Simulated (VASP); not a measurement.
HgS, 16 atoms in the cell. It takes space group F-43m (No. 216, cubic). The conventional cell has a = 5.930 Å, b = 5.930 Å, c = 5.930 Å, α = 90.00°, β = 90.00°, γ = 90.00°. Hg (site symmetry -43m) has 4 S at 2.57 Å within 3.4 Å. S (site symmetry -43m) has 4 Hg at 2.57 Å within 3.4 Å. 

| Property | Result |
| --- | --- |
| Program | VASP 6.6.1 |
| Task | molecular dynamics |
| Functional | PBEsol |
| Potentials or basis | VASP PAW PBE potentials, release 64 (Hg, S) |
| Cutoff | 350 eV |
| k mesh | 2 × 2 × 2 |
| Occupations | fermi-dirac, width 0.039 eV |
| Spin | no spin polarisation |
| Dipole correction | no |
| Further INCAR settings | PREC = Normal; ALGO = Normal; EDIFF = 1e-05; ISYM = 0; MAXMIX = 40; IBRION = 0; POTIM = 3.0; NSW = 30 |

Potentials or basis: VASP PAW PBE potentials, release 64 (Hg, S).

Run with:

```sh
$ cat potpaw_PBE.64/Hg/POTCAR potpaw_PBE.64/S/POTCAR > POTCAR
$ mpirun -np 1 vasp_std > vasp.out
```

Hardware: 1 thread of Oxide Virtual Turin-like Processor, with other jobs on the host.

**Question.** Estimate the wall time of this run.

**Answer.** Run time: 40 min on 1 thread of Oxide Virtual Turin-like Processor, with other jobs on the host, peak memory 0.42 GiB. Counts: scf iterations 133, k points 8, ion steps 30.
